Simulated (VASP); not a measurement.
Wanted: the native input for a VASP 6.6.1 run.

| Quantity | Value |
| --- | --- |
| Task | single point |
| Functional | PBE |
| Potentials or basis | VASP PAW PBE potentials, release 64 (Sm_3, Ta_pv, Cl), 4f in core |
| Cutoff | 500 eV |
| k mesh | 6 × 6 × 6 |
| Occupations | gaussian, width 0.1 eV |
| Spin | no spin polarisation |
| Dipole correction | no |
| Mended | yes |
| Further INCAR settings | ALGO = Normal; EDIFF = 1e-06; NBANDS = 38 |

The structure of SmTa3Cl2 lies in POSCAR:

```
SmTa3Cl2
1.0
    4.8188237322      0.0000000000      0.0000000000
   -2.4094118661      4.1732237684      0.0000000000
    0.0000000000      0.0000000000      6.3413000877
Sm Ta Cl
1 3 2
Direct
    0.6666666667      0.3333333333      0.9606642504
    0.0000000000      0.0000000000      0.5699110656
    0.3333333333      0.6666666667      0.4593771441
    0.6666666667      0.3333333333      0.4841563801
    0.0000000000      0.0000000000      0.9512693451
    0.3333333333      0.6666666667      0.0746218147
```

One way to write it, as run:

INCAR

```
ALGO     = Normal         # electronic algorithm
EDIFF    = 1E-6           # SCF threshold, eV
ENCUT    = 500            # plane-wave cutoff, eV
GGA      = PE             # functional
GGA_COMPAT= False        
ISIF     = 2              # what is computed and relaxed
ISMEAR   = 0              # smearing method
LASPH    = True           # aspherical terms in the spheres
LCHARG   = True           # write CHGCAR
LELF     = True           # ELF
LMAXMIX  = 6              # l up to which the mixer works
LREAL    = False          # projectors in reciprocal space
LVHAR    = True         
LWAVE    = False          # write WAVECAR
NBANDS   = 38             # bands
NELM     = 200            # most SCF steps
PREC     = Accurate       # precision mode
SIGMA    = 0.1            # smearing width, eV
```

KPOINTS

```
k-points
0
Gamma
  6 6 6
```

Potentials or basis: VASP PAW PBE potentials, release 64 (Sm_3, Ta_pv, Cl), 4f in core.

Launch:

```bash
$ cat potpaw_PBE.64/Sm_3/POTCAR potpaw_PBE.64/Ta_pv/POTCAR potpaw_PBE.64/Cl/POTCAR > POTCAR
$ mpirun -np 1 vasp_std > vasp.out
```

It gave:

```yaml
Pressure: 4.3 GPa
Largest_force: 0.021 eV/Å
Band_gap_on_the_k_mesh: zero (bands 29 and 30 overlap by 0.93 eV)
```

Caveat: the cell stands under pressure; spin-orbit coupling is left out, which moves the levels of the heavy elements; the 4f electrons are frozen in the core, so they carry no moment and show no levels; the run has no spin polarisation.

Wall time 81 s on 1 thread of Intel(R) Xeon(R) 6975P-C (Granite Rapids) (shared host), peak memory 0.32 GiB.
